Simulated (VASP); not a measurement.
# BN (P6_3/mmc) in VASP: a series of runs, part 2 of 2

VASP 6.6.1. Earlier steps stand in the parts before.

### 3 Single point, PBE+D3(BJ) (9.27 Å³/atom)

This run uses another cell than the first one, of 9.27 Å³/atom.

INCAR

```
SYSTEM = BN
ALGO = Normal ; EDIFF = 1E-6
ENCUT = 600 ; GGA = PE
GGA_COMPAT = .False. ; ISIF = 2
ISMEAR = 0 ; IVDW = 12
LASPH = .True. ; LCHARG = .True.
LELF = .True. ; LREAL = .False.
LVHAR = .True. ; LWAVE = .False.
NBANDS = 16 ; NELM = 120
PREC = Accurate ; SIGMA = 0.02
```

KPOINTS

```
k-points
0
Gamma
  12 12 4
  0 0 0
```

POSCAR

```
BN
1.0
    2.5088074306      0.0000000000      0.0000000000
   -1.2544037153      2.1726909681      0.0000000000
    0.0000000000      0.0000000000      6.8022839732
B N
2 2
Direct
    0.3333333333      0.6666666667      0.2500000000
    0.6666666667      0.3333333333      0.7500000000
    0.3333333333      0.6666666667      0.7500000000
    0.6666666667      0.3333333333      0.2500000000
```

Potentials or basis: VASP PAW PBE potentials, release 64 (B, N).

Started as:

```
cat potpaw_PBE.64/B/POTCAR potpaw_PBE.64/N/POTCAR > POTCAR
mpirun -np 1 vasp_std > vasp.out
```

OUTCAR:

```text
SYSTEM = BN
   EDIFF = 1E-6
   ENCUT = 600
   GGA = PE
   ISIF = 2
   ISMEAR = 0
   IVDW = 12
   LASPH = .True.
   LREAL = .False.
   NELM = 120
   PREC = Accurate
 IVDW          = 12

 ion  position               nearest neighbor table
   1  0.333  0.667  0.250-   4 1.45   4 1.45   4 1.45
   2  0.667  0.333  0.750-   3 1.45   3 1.45   3 1.45
   3  0.333  0.667  0.750-   2 1.45   2 1.45   2 1.45
   4  0.667  0.333  0.250-   1 1.45   1 1.45   1 1.45

  LATTYP: Found a hexagonal cell.
 ALAT       =     2.5088074306
 C/A-ratio  =     2.7113615378

  Lattice vectors:

 A1 = (   2.5088074306,   0.0000000000,   0.0000000000)
 A2 = (  -1.2544037153,   2.1726909681,   0.0000000000)
 A3 = (   0.0000000000,   0.0000000000,   6.8022839732)

Analysis of symmetry for initial positions (statically):
=====================================================================
 Subroutine PRICEL returns:
 Original cell was already a primitive cell.

 Routine SETGRP: Setting up the symmetry group for a
 hexagonal supercell.

 Subroutine GETGRP returns: Found 24 space group operations
 (whereof 12 operations were pure point group operations)
[... 175 lines left out ...]
 fundamental gap:      4.3019903375
 Fermi energy:         2.2172082388

 k-point     1 :       0.0000    0.0000    0.0000
  band No.  band energies     occupation
      1     -15.6840      2.00000
      2     -15.4394      2.00000
      3      -4.0263      2.00000
      4      -2.1343      2.00000
      5       0.7207      2.00000
      6       0.7207      2.00000
[... 433 lines left out ...]
      3      -4.8125      2.00000
      4      -4.7668      2.00000
      5      -1.5145      2.00000
      6      -1.4795      2.00000
[... 8 lines left out ...]
     15      18.6688      0.00000
     16      20.5636      0.00000

 [... further k-points ...]

------------------------ aborting loop because EDIFF is reached ----------------------------------------

 Edisp (eV)   -0.54607

 E8    (eV) :    -0.1594

  FORCE on cell =-STRESS in cart. coord.  units (eV):
  Direction    XX          YY          ZZ          XY          YZ          ZX
  --------------------------------------------------------------------------------------
  -------------------------------------------------------------------------------------
  Total      -0.22144    -0.22144    -0.21359     0.00000    -0.00000     0.00000
  in kB      -9.56856    -9.56856    -9.22926     0.00000    -0.00000     0.00000
  external pressure =       -9.46 kB  Pullay stress =        0.00 kB

 VOLUME and BASIS-vectors are now :
 -----------------------------------------------------------------------------
  energy-cutoff  :      600.00
  volume of cell :       37.08
      direct lattice vectors                 reciprocal lattice vectors
     2.508807431  0.000000000  0.000000000     0.398595758  0.230129368  0.000000000
    -1.254403715  2.172690968  0.000000000     0.000000000  0.460258737  0.000000000
     0.000000000  0.000000000  6.802283973     0.000000000  0.000000000  0.147009446

 POSITION                                       TOTAL-FORCE (eV/Angst)
 -----------------------------------------------------------------------------------
     -0.00000      1.44846      1.70057        -0.000000     -0.000000      0.000000
      1.25440      0.72423      5.10171         0.000000      0.000000      0.000000
     -0.00000      1.44846      5.10171         0.000000     -0.000000      0.000000
      1.25440      0.72423      1.70057         0.000000      0.000000      0.000000
 -----------------------------------------------------------------------------------
    total drift:                               -0.000000      0.000000      0.000000

  FREE ENERGIE OF THE ION-ELECTRON SYSTEM (eV)
  ---------------------------------------------------
  free  energy   TOTEN  =       -35.7219966950 eV

  energy  without entropy=      -35.7219966950  energy(sigma->0) =      -35.72199669
```

OSZICAR:

```text
N       E                     dE             d eps       ncg     rms          rms(c)
DAV:   1     0.615878044693E+02    0.61588E+02   -0.86165E+03  1824   0.103E+03
DAV:   2    -0.345699496989E+02   -0.96158E+02   -0.86436E+02  2520   0.244E+02
DAV:   3    -0.387009695778E+02   -0.41310E+01   -0.41090E+01  2400   0.508E+01
DAV:   4    -0.387297088989E+02   -0.28739E-01   -0.28734E-01  2288   0.452E+00
DAV:   5    -0.387299782059E+02   -0.26931E-03   -0.26930E-03  2336   0.424E-01    0.112E+01
DAV:   6    -0.355276971247E+02    0.32023E+01   -0.52413E+00  2416   0.185E+01    0.499E+00
DAV:   7    -0.352556086181E+02    0.27209E+00   -0.59367E-01  2424   0.565E+00    0.314E+00
DAV:   8    -0.351802900484E+02    0.75319E-01   -0.24532E-01  2368   0.335E+00    0.502E-01
DAV:   9    -0.351747749466E+02    0.55151E-02   -0.17218E-02  2096   0.113E+00    0.197E-01
DAV:  10    -0.351758008099E+02   -0.10259E-02   -0.14151E-03  2112   0.292E-01    0.364E-02
DAV:  11    -0.351759179158E+02   -0.11711E-03   -0.10954E-04  2296   0.868E-02    0.257E-02
DAV:  12    -0.351759297955E+02   -0.11880E-04   -0.31172E-05  2000   0.398E-02    0.295E-03
DAV:  13    -0.351759299317E+02   -0.13619E-06   -0.80623E-07  2096   0.699E-03
   1 F= -.35721997E+02 E0= -.35721997E+02  d E =-.220619E-31
```

stdout:

```text
POSCAR found type information on POSCAR B N
 POSCAR found :  2 types and       4 ions
 scaLAPACK will be used
 LDA part: xc-table for (Slater+PW92), standard interpolation
 POSCAR, INCAR and KPOINTS ok, starting setup
 FFT: planning ... GRIDC
 FFT: planning ... GRID_SOFT
 FFT: planning ... GRID
 WAVECAR not read
 entering main loop
```

It took 36 s on 1 thread of Intel Xeon (Emerald Rapids), shared host; peak memory 0.18 GiB.

What came out:

```yaml
Free_energy: -35.7220 eV
Pressure: -0.9 GPa
Band_gap_on_the_k_mesh: 4.30 eV (least direct gap 4.63 eV)
Dispersion_energy_per_atom: -0.137 eV
```

Levels at points of the mesh, in eV from the valence-band top:
| k point | band 5 | band 6 | band 7 | band 8 | band 9 | band 10 | band 11 | band 12 |
| --- | --- | --- | --- | --- | --- | --- | --- | --- |
| (0.00, 0.00, 0.00) | -1.34 | -1.34 | -1.31 | -1.31 | 5.12 | 10.02 | 11.51 | 11.51 |
| (0.50, 0.00, 0.00) | -4.13 | -4.08 | -1.37 | -0.48 | 4.30 | 5.53 | 9.46 | 9.91 |
| (0.00, 0.00, 0.50) | -1.32 | -1.32 | -1.32 | -1.32 | 7.35 | 7.35 | 11.56 | 11.56 |
| (0.50, 0.00, 0.50) | -4.11 | -4.11 | -0.91 | -0.91 | 4.73 | 4.73 | 9.84 | 9.84 |

A k mesh can miss the band edges.

### 4 Relaxation of shape and atoms at fixed volume, PBE+D3(BJ) (9.27 Å³/atom)

This run uses another cell than the first one, of 9.27 Å³/atom.

INCAR

```
ALGO = Normal
EDIFF = 1E-7
EDIFFG = -0.01
ENCUT = 600
GGA = PE
GGA_COMPAT = False
IBRION = 2
ISIF = 4
ISMEAR = 0
IVDW = 12
LASPH = True
LCHARG = False
LREAL = False
LWAVE = False
NELM = 120
NELMIN = 4
NSW = 50
PREC = Accurate
SIGMA = 0.02
```

KPOINTS

```
k-points
0
Gamma
  12 12 4
```

POSCAR

```
BN
1.0
    2.5318157025      0.0000000000      0.0000000000
   -1.2659078513      2.1926167161      0.0000000000
    0.0000000000      0.0000000000      6.6792121005
B N
2 2
Direct
    0.3333333333      0.6666666667      0.2500000000
    0.6666666667      0.3333333333      0.7500000000
    0.3333333333      0.6666666667      0.7500000000
    0.6666666667      0.3333333333      0.2500000000
```

Started as:

```
cat potpaw_PBE.64/B/POTCAR potpaw_PBE.64/N/POTCAR > POTCAR
mpirun -np 1 vasp_std > vasp.out
```

Wall time 61 s (1 thread of Intel Xeon (Emerald Rapids), shared host); peak memory 0.18 GiB.

Results (log left out):

```
Free energy                : -35.7224 eV
Energy gained by relaxing  : 5.3 meV/atom
Ionic steps                : 2
Pressure after relaxing    : -1.0 GPa
Band gap on the k mesh     : 4.30 eV (least direct gap 4.63 eV)
Dispersion energy per atom : -0.137 eV
```

Step by step:
```tsv
step	energy change (eV)	largest force (eV/Å)	pressure (GPa)	volume (Å³)
1	0.0000	0.0000	-7.04	37.08
2	-0.0210	0.0000	-0.95	37.08
```

Final structure:
```cif
data_structure
_symmetry_space_group_name_H-M 'P 1'
_symmetry_Int_Tables_number 1
_cell_length_a 2.5088
_cell_length_b 2.5088
_cell_length_c 6.8022
_cell_angle_alpha 90.000
_cell_angle_beta 90.000
_cell_angle_gamma 120.000
_cell_volume 37.08
loop_
_atom_site_label
_atom_site_type_symbol
_atom_site_fract_x
_atom_site_fract_y
_atom_site_fract_z
_atom_site_occupancy
B1 B 0.33333 0.66667 0.25000 1
B2 B 0.66667 0.33333 0.75000 1
N1 N 0.33333 0.66667 0.75000 1
N2 N 0.66667 0.33333 0.25000 1
```

Levels at points of the mesh, in eV from the valence-band top:
| k point | band 6 | band 7 | band 8 | band 9 | band 10 | band 11 |
| --- | --- | --- | --- | --- | --- | --- |
| (0.00, 0.00, 0.00) | -1.34 | -1.31 | -1.31 | 5.12 | 10.02 | 11.51 |
| (0.50, 0.00, 0.00) | -4.08 | -1.37 | -0.48 | 4.30 | 5.53 | 9.46 |
| (0.00, 0.00, 0.50) | -1.32 | -1.32 | -1.32 | 7.35 | 7.35 | 11.56 |
| (0.50, 0.00, 0.50) | -4.11 | -0.91 | -0.91 | 4.73 | 4.73 | 9.84 |

A k mesh can miss the band edges.

### 5 Single point, PBE+D3(BJ) (8.19 Å³/atom)

This run uses another cell than the first one, of 8.19 Å³/atom.

INCAR

```
ALGO = Normal
EDIFF = 1E-6
ENCUT = 600
GGA = PE
GGA_COMPAT = F
ISIF = 2
ISMEAR = 0
IVDW = 12
LASPH = T
LCHARG = F
LREAL = F
LWAVE = F
NBANDS = 16
NELM = 120
PREC = Accurate
SIGMA = 0.02
```

KPOINTS is that of step 4.

POSCAR

```
BN
1.0
    2.4980678510      0.0000000000      0.0000000000
   -1.2490339255      2.1633902193      0.0000000000
    0.0000000000      0.0000000000      6.0615699341
B N
2 2
Direct
    0.3333333333      0.6666666667      0.2500000000
    0.6666666667      0.3333333333      0.7500000000
    0.3333333333      0.6666666667      0.7500000000
    0.6666666667      0.3333333333      0.2500000000
```

Started as:

```
cat potpaw_PBE.64/B/POTCAR potpaw_PBE.64/N/POTCAR > POTCAR
mpirun -np 1 vasp_std > vasp.out
```

It took 26 s on 1 thread of Intel Xeon 8481C, shared host; peak memory 0.17 GiB.

Results (log left out):

```yaml
Free_energy: -35.6878 eV
Pressure: 3.9 GPa
Band_gap_on_the_k_mesh: 4.11 eV (least direct gap 4.41 eV)
Dispersion_energy_per_atom: -0.158 eV
```

Levels at points of the mesh, in eV from the valence-band top:
| k point | band 6 | band 7 | band 8 | band 9 | band 10 | band 11 |
| --- | --- | --- | --- | --- | --- | --- |
| (0.00, 0.00, 0.00) | -1.42 | -1.33 | -1.33 | 5.88 | 11.31 | 11.46 |
| (0.50, 0.00, 0.00) | -4.12 | -1.88 | -0.30 | 4.11 | 6.07 | 9.65 |
| (0.00, 0.00, 0.50) | -1.38 | -1.38 | -1.38 | 8.74 | 8.74 | 11.58 |
| (0.50, 0.00, 0.50) | -4.20 | -1.02 | -1.02 | 4.65 | 4.65 | 9.98 |

Caveat: the cell stands under pressure. A k mesh can miss the band edges.

### 6 Overview

| task | cell | gap on the mesh (eV) | pressure (GPa) |
| --- | --- | --- | --- |
| single point | a = 2.510, b = 2.510, c = 6.993 Å, angles 90.0, 90.0, 120.0°, 4 atoms | 4.34 | -1.4 |
| single point | a = 2.509, b = 2.509, c = 6.802 Å, angles 90.0, 90.0, 120.0°, 4 atoms | 4.30 | -0.9 |
| relaxation of shape and atoms at fixed volume | relaxed from a = 2.532, b = 2.532, c = 6.679 Å, angles 90.0, 90.0, 120.0°, 4 atoms | 4.30 | -1.0 |
| single point | a = 2.498, b = 2.498, c = 6.062 Å, angles 90.0, 90.0, 120.0°, 4 atoms | 4.11 | 3.9 |

Alike in all rows: level PBE+D3(BJ); potentials or basis VASP PAW PBE potentials, release 64 (B, N); no spin polarisation; k mesh 12 × 12 × 4; cutoff (eV) 600; smearing gaussian 0.02 eV.

Caveats: the cell stands under pressure (at least some runs).

Total energies depend on the potentials used, so only differences within one code and one set of settings carry meaning.
